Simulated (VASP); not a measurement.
# InSb (F-43m) in VASP: single point with r2SCAN

Aim: the single point of InSb with r2SCAN.

Everything below comes from runs of VASP 6.6.1. Logs are shortened: lines on timing, memory, paths and dates and some standing lists are left out, and cuts for length are marked.

## (1) The cell of the first run

The structure is cubic, space group F-43m (No. 216). Conventional cell: a = 6.520 Å, b = 6.520 Å, c = 6.520 Å, α = 90.00°, β = 90.00°, γ = 90.00°. Within 3.7 Å of In (site symmetry -43m) lie 4 Sb at 2.82 Å. Within 3.7 Å of Sb (site symmetry -43m) lie 4 In at 2.82 Å.

## (2) Single point, r2SCAN

Contents of POSCAR:

```
InSb
1.0
    0.0000000000      3.2599091397      3.2599091397
    3.2599091397      0.0000000000      3.2599091397
    3.2599091397      3.2599091397      0.0000000000
In Sb
1 1
Direct
    0.0000000000      0.0000000000      0.0000000000
    0.2500000000      0.2500000000      0.2500000000
```

Contents of INCAR.step1:

```
SYSTEM = InSb
PREC = Accurate ; ENCUT = 550
ISMEAR = 0 ; SIGMA = 0.1
LREAL = .FALSE. ; LASPH = .TRUE.
NELM = 120 ; NBANDS = 16
GGA = PE ; ALGO = Normal
EDIFF = 1E-5 ; LWAVE = .TRUE.
LCHARG = .FALSE. ; GGA_COMPAT = .FALSE.
```

Contents of INCAR.step2:

```
SYSTEM = InSb
PREC = Accurate ; ENCUT = 550
EDIFF = 1E-6 ; ISMEAR = 0
SIGMA = 0.1 ; LREAL = .FALSE.
LASPH = .TRUE. ; NELM = 120
ALGO = Normal ; ISIF = 2
LWAVE = .FALSE. ; LCHARG = .TRUE.
METAGGA = R2SCAN ; LMIXTAU = .TRUE.
LELF = .TRUE. ; LVHAR = .TRUE.
NBANDS = 16 ; ISTART = 1
GGA_COMPAT = .FALSE.
```

Contents of KPOINTS:

```
regular mesh
0
G
  12 12 12
  0 0 0
```

Potentials or basis: VASP PAW PBE potentials, release 64 (In_d, Sb).

Launch:

```sh
> cat potpaw_PBE.64/In_d/POTCAR potpaw_PBE.64/Sb/POTCAR > POTCAR
> cp INCAR.step1 INCAR
> mpirun -np 1 vasp_std > vasp.out
> cp INCAR.step2 INCAR
> mpirun -np 1 vasp_std > vasp.out
```

OUTCAR:

```text
SYSTEM = InSb
   PREC = Accurate
   ENCUT = 550
   EDIFF = 1E-6
   ISMEAR = 0
   LREAL = .FALSE.
   LASPH = .TRUE.
   NELM = 120
   ISIF = 2
   METAGGA = R2SCAN
   ISTART = 1

 ion  position               nearest neighbor table
   1  0.000  0.000  0.000-   2 2.82   2 2.82   2 2.82   2 2.82
   2  0.250  0.250  0.250-   1 2.82   1 2.82   1 2.82   1 2.82

  LATTYP: Found a face centered cubic cell.
 ALAT       =     6.5198182794

  Lattice vectors:

 A1 = (   0.0000000000,   3.2599091397,   3.2599091397)
 A2 = (   3.2599091397,   0.0000000000,   3.2599091397)
 A3 = (   3.2599091397,   3.2599091397,   0.0000000000)

Analysis of symmetry for initial positions (statically):
=====================================================================
 Subroutine PRICEL returns:
 Original cell was already a primitive cell.

 Routine SETGRP: Setting up the symmetry group for a
 face centered cubic supercell.

 Subroutine GETGRP returns: Found 24 space group operations
 (whereof 24 operations were pure point group operations)
 out of a pool of 48 trial point group operations.

The static configuration has the point symmetry T_d .

Analysis of symmetry for dynamics (positions and initial velocities):
=====================================================================
 Subroutine PRICEL returns:
 Original cell was already a primitive cell.

 Routine SETGRP: Setting up the symmetry group for a
 face centered cubic supercell.

 Subroutine GETGRP returns: Found 24 space group operations
 (whereof 24 operations were pure point group operations)
 out of a pool of 48 trial point group operations.

The dynamic configuration has the point symmetry T_d .

 Subroutine INISYM returns: Found 24 space group operations
 (whereof 24 operations are pure point group operations),
 and found     1 'primitive' translations

----------------------------------------------------------------------------------------

                                     Primitive cell

  volume of cell :      69.2862

  direct lattice vectors                    reciprocal lattice vectors
     0.000000000  3.259909140  3.259909140    -0.153378508  0.153378508  0.153378508
     3.259909140  0.000000000  3.259909140     0.153378508 -0.153378508  0.153378508
     3.259909140  3.259909140  0.000000000     0.153378508  0.153378508 -0.153378508

  length of vectors
     4.610207717  4.610207717  4.610207717     0.265659369  0.265659369  0.265659369

  position of ions in fractional coordinates (direct lattice)
     0.000000000  0.000000000  0.000000000
     0.250000000  0.250000000  0.250000000

  ion indices of the primitive-cell ions
   primitive index   ion index
                 1           1
                 2           2

----------------------------------------------------------------------------------------

 KPOINTS: regular mesh

Automatic generation of k-mesh.
 Grid dimensions read from file:
 generate k-points for:   12   12   12

 Generating k-lattice:

  Cartesian coordinates                     Fractional coordinates (reciprocal lattice)
    -0.012781542  0.012781542  0.012781542     0.083333333  0.000000000  0.000000000
     0.012781542 -0.012781542  0.012781542     0.000000000  0.083333333  0.000000000
     0.012781542  0.012781542 -0.012781542     0.000000000  0.000000000  0.083333333

  Length of vectors
     0.022138281  0.022138281  0.022138281

  Shift w.r.t. Gamma in fractional coordinates (k-lattice)
     0.000000000  0.000000000  0.000000000

 Subroutine IBZKPT returns following result:
 ===========================================

 Found     72 irreducible k-points:

 Following reciprocal coordinates:
            Coordinates               Weight
  0.000000  0.000000  0.000000      1.000000
  0.083333  0.000000  0.000000      8.000000
  0.166667  0.000000  0.000000      8.000000
  0.250000  0.000000  0.000000      8.000000
  0.333333  0.000000  0.000000      8.000000
  0.416667  0.000000  0.000000      8.000000
[... 16 lines left out ...]
  0.500000  0.166667  0.000000     24.000000
 -0.416667  0.166667  0.000000     24.000000
 [... further k-points ...]
   k-points           NKPTS =     72   k-points in BZ     NKDIM =     72   number of bands    NBANDS=     16
   number of dos      NEDOS =    301   number of ions     NIONS =      2
   total plane-waves  NPLWV =  46656
   dimension x,y,z NGX =    36 NGY =   36 NGZ =   36
   dimension x,y,z NGXF=    72 NGYF=   72 NGZF=   72
   ions per type =               1   1
   NGX,Y,Z   is equivalent  to a cutoff of  12.98, 12.98, 12.98 a.u.
   NGXF,Y,Z  is equivalent  to a cutoff of  25.96, 25.96, 25.96 a.u.
 SYSTEM =  InSb
   PREC   = accura    normal or accurate (medium, high low for compatibility)
   ISTART =      1    job   : 0-new  1-cont  2-samecut
   ICHARG =      0    charge: 1-file 2-atom 10-const
   ISPIN  =      1    spin polarized calculation?
   LNONCOLLINEAR =      F non collinear calculations
   LSORBIT =      F    spin-orbit coupling
   LASPH  =      T    aspherical Exc in radial PAW
   ENCUT  =  550.0 eV  40.42 Ry    6.36 a.u.   8.82  8.82  8.82*2*pi/ulx,y,z
   NELM   =    120;   NELMIN=  2; NELMDL=  0     # of ELM steps
   EDIFF  = 0.1E-05   stopping-criterion for ELM
   LREAL  =      F    real-space projection
   EDIFFG = 0.1E-04   stopping-criterion for IOM
   NSW    =      0    number of steps for IOM
   IBRION =     -1    ionic relax: 0-MD 1-quasi-New 2-CG
   NFREE  =      0    steps in history (QN), initial steepest desc. (CG)
   ISIF   =      2    stress and relaxation
   ISYM   =      2    0-nonsym 1-usesym 2-fastsym
   POTIM  = 0.5000    time-step for ionic-motion
   TEBEG  =    0.0;   TEEND  =   0.0 temperature during run
   PSTRESS=    0.0 pullay stress
   NELECT =      18.0000    total number of electrons
   NUPDOWN=      -1.0000    fix difference up-down
   EMIN   =  10.00;   EMAX   =-10.00  energy-range for DOS
   EFERMI =   0.00;   METHOD = LEGACY
   ISMEAR =     0;   SIGMA  =   0.10  broadening in eV -4-tet -1-fermi 0-gaus
   EFERMI_NEDOS =   21; number of points for ismear=-14 and -15
   IALGO  =     38    algorithm
   IMIX   =      4    mixing-type and parameters
     AMIX     =   0.40;   BMIX     =  1.00
     AMIX_MAG =   1.60;   BMIX_MAG =  1.00
  volume/ion in A,a.u.               =      34.64       233.78
  Fermi-wavevector in a.u.,A,eV,Ry     =   1.044600  1.974008 14.846540  1.091190
  Thomas-Fermi vector in A             =   2.179360
   LORBIT       =      0    0 simple, 1 ext, 2 COOP (PROOUT), +10 PAW based schemes
   METAGGA = R2SCAN    functional components
   LHFCALC =     F    Hartree Fock is set to
   AEXX    =    0.0000 exact exchange contribution
   IVDW    =     0    specifies the selected vdW correction
   LEPSILON=     F    determine dielectric tensor
   LRPA    =     F    only Hartree local field effects (RPA)
 non-spin polarized calculation
 Gauss-broadening in eV      SIGMA  =   0.10
  energy-cutoff  :      550.00
  volume of cell :       69.29
 maximum number of plane-waves:      2085
   NGX = 17   NGY = 17   NGZ = 17

 number of electron      17.9999994 magnetization

 Free energy of the ion-electron system (eV)
  ---------------------------------------------------
  ext. energy  EPLUGINS =         0.00000000
  ---------------------------------------------------
  free energy    TOTEN  =       -48.76602385 eV

  energy without entropy =      -48.76593606  energy(sigma->0) =      -48.76597995

 E-fermi :   4.8163     XC(G=0):  -9.1585

 val. band max:        4.7216927591   @ k =   0.0000   0.0000   0.0000
 cond. band min:       4.8452576842   @ k =   0.0000   0.0000   0.0000
 fundamental gap:      0.1235649251
 Fermi energy:         4.8163327592

 k-point     1 :       0.0000    0.0000    0.0000
  band No.  band energies     occupation
      1     -10.3325      2.00000
      2     -10.3325      2.00000
      3     -10.3325      2.00000
      4     -10.2361      2.00000
      5     -10.2361      2.00000
      6      -6.2770      2.00000
[... 8 lines left out ...]
     15      13.3870      0.00000
     16      13.3870      0.00000

 k-point     2 :       0.0833    0.0000    0.0000
  band No.  band energies     occupation
      1     -10.3357      2.00000
      2     -10.3309      2.00000
      3     -10.3309      2.00000
      4     -10.2362      2.00000
      5     -10.2362      2.00000
      6      -6.2116      2.00000
[... 8 lines left out ...]
     15      12.8889      0.00000
     16      12.8889      0.00000

 k-point     3 :       0.1667    0.0000    0.0000
  band No.  band energies     occupation
      1     -10.3445      2.00000
      2     -10.3269      2.00000
      3     -10.3268      2.00000
      4     -10.2364      2.00000
      5     -10.2364      2.00000
      6      -6.0207      2.00000
[... 8 lines left out ...]
     15      12.4482      0.00000
     16      12.4482      0.00000

 k-point     4 :       0.2500    0.0000    0.0000
  band No.  band energies     occupation
      1     -10.3565      2.00000
      2     -10.3216      2.00000
      3     -10.3216      2.00000
      4     -10.2363      2.00000
      5     -10.2363      2.00000
      6      -5.7223      2.00000
[... 8 lines left out ...]
     15      12.4212      0.00000
     16      12.4212      0.00000

 k-point     5 :       0.3333    0.0000    0.0000
  band No.  band energies     occupation
      1     -10.3683      2.00000
      2     -10.3168      2.00000
      3     -10.3168      2.00000
      4     -10.2357      2.00000
      5     -10.2357      2.00000
      6      -5.3589      2.00000
[... 8 lines left out ...]
     15      12.8856      0.00000
     16      12.8856      0.00000

 k-point     6 :       0.4167    0.0000    0.0000
  band No.  band energies     occupation
      1     -10.3768      2.00000
      2     -10.3137      2.00000
      3     -10.3137      2.00000
      4     -10.2349      2.00000
      5     -10.2349      2.00000
      6      -5.0232      2.00000
[... 8 lines left out ...]
     15      13.7222      0.00000
     16      13.7222      0.00000

 k-point     7 :       0.5000    0.0000    0.0000
  band No.  band energies     occupation
      1     -10.3799      2.00000
      2     -10.3126      2.00000
      3     -10.3126      2.00000
      4     -10.2346      2.00000
      5     -10.2346      2.00000
      6      -4.8760      2.00000
[... 8 lines left out ...]
     15      14.4182      0.00000
     16      14.4182      0.00000

 k-point     8 :       0.0833    0.0833    0.0000
  band No.  band energies     occupation
      1     -10.3385      2.00000
      2     -10.3295      2.00000
      3     -10.3295      2.00000
      4     -10.2371      2.00000
      5     -10.2355      2.00000
      6      -6.1897      2.00000
[... 8 lines left out ...]
     15      12.2745      0.00000
     16      13.4608      0.00000

 k-point     9 :       0.1667    0.0833    0.0000
  band No.  band energies     occupation
      1     -10.3462      2.00000
      2     -10.3262      2.00000
      3     -10.3255      2.00000
      4     -10.2381      2.00000
      5     -10.2350      2.00000
      6      -6.0403      2.00000
[... 8 lines left out ...]
     15      12.1221      0.00000
     16      13.1522      0.00000
[... 172 lines left out ...]
 k-point    19 :       0.1667    0.1667    0.0000
  band No.  band energies     occupation
      1     -10.3545      2.00000
      2     -10.3214      2.00000
      3     -10.3214      2.00000
      4     -10.2401      2.00000
      5     -10.2337      2.00000
      6      -5.9336      2.00000
[... 8 lines left out ...]
     15      12.5704      0.00000
     16      13.6813      0.00000

 k-point    20 :       0.2500    0.1667    0.0000
  band No.  band energies     occupation
      1     -10.3646      2.00000
      2     -10.3166      2.00000
      3     -10.3159      2.00000
      4     -10.2418      2.00000
      5     -10.2328      2.00000
      6      -5.7096      2.00000
[... 8 lines left out ...]
     15      13.2825      0.00000
     16      13.6401      0.00000

 k-point    21 :       0.3333    0.1667    0.0000
  band No.  band energies     occupation
      1     -10.3743      2.00000
      2     -10.3126      2.00000
      3     -10.3107      2.00000
      4     -10.2425      2.00000
      5     -10.2322      2.00000
      6      -5.3928      2.00000
[... 8 lines left out ...]
     15      13.5262      0.00000
     16      13.8453      0.00000

 k-point    22 :       0.4167    0.1667    0.0000
  band No.  band energies     occupation
      1     -10.3821      2.00000
      2     -10.3097      2.00000
      3     -10.3071      2.00000
      4     -10.2417      2.00000
      5     -10.2322      2.00000
      6      -5.0386      2.00000
[... 8 lines left out ...]
     15      13.8160      0.00000
     16      14.4481      0.00000

 k-point    23 :       0.5000    0.1667    0.0000
  band No.  band energies     occupation
      1     -10.3862      2.00000
      2     -10.3082      2.00000
      3     -10.3057      2.00000
      4     -10.2399      2.00000
      5     -10.2332      2.00000
      6      -4.7610      2.00000
[... 8 lines left out ...]
     15      14.2644      0.00000
     16      14.4989      0.00000

 k-point    24 :      -0.4167    0.1667    0.0000
  band No.  band energies     occupation
      1     -10.3858      2.00000
      2     -10.3081      2.00000
      3     -10.3067      2.00000
      4     -10.2377      2.00000
      5     -10.2350      2.00000
      6      -4.7173      2.00000
[... 8 lines left out ...]
     15      13.4187      0.00000
     16      13.7954      0.00000

 [... further k-points ...]

------------------------ aborting loop because EDIFF is reached ----------------------------------------

  FORCE on cell =-STRESS in cart. coord.  units (eV):
  Direction    XX          YY          ZZ          XY          YZ          ZX
  --------------------------------------------------------------------------------------
  -------------------------------------------------------------------------------------
  Total        0.3195567      0.3195567      0.3195567      0.0000000      0.0000000     -0.0000000
  in kB        7.3894491      7.3894491      7.3894491      0.0000000      0.0000000     -0.0000000
  external PRESSURE =       7.3894491 kB  Pullay stress =       0.0000000 kB

 VOLUME and BASIS-vectors are now :
 -----------------------------------------------------------------------------
  energy-cutoff  :      550.00
  volume of cell :       69.29
      direct lattice vectors                 reciprocal lattice vectors
     0.000000000  3.259909140  3.259909140    -0.153378508  0.153378508  0.153378508
     3.259909140  0.000000000  3.259909140     0.153378508 -0.153378508  0.153378508
     3.259909140  3.259909140  0.000000000     0.153378508  0.153378508 -0.153378508

 POSITION                                       TOTAL-FORCE (eV/Angst)
 -----------------------------------------------------------------------------------
      0.00000      0.00000      0.00000         0.000000      0.000000      0.000000
      1.62995      1.62995      1.62995        -0.000000     -0.000000     -0.000000
 -----------------------------------------------------------------------------------
    total drift:                                0.000000      0.000000      0.000000

  FREE ENERGIE OF THE ION-ELECTRON SYSTEM (eV)
  ---------------------------------------------------
  free  energy   TOTEN  =       -48.7660238460 eV

  energy  without entropy=      -48.7659360628  energy(sigma->0) =      -48.76597995
```

Run time: 5.2 min. Hardware: 1 thread of Intel Xeon (Emerald Rapids), shared host; peak memory 0.28 GiB.

Results:

```
Free energy            : -48.7660 eV
Pressure               : 0.7 GPa
Band gap on the k mesh : 0.12 eV
```

Caveat: semilocal functionals underestimate gaps, and a narrow one can read as zero; the PAW data sets were made with another functional, which shifts forces and pressure a little; spin-orbit coupling is left out, which moves the levels of the heavy elements.
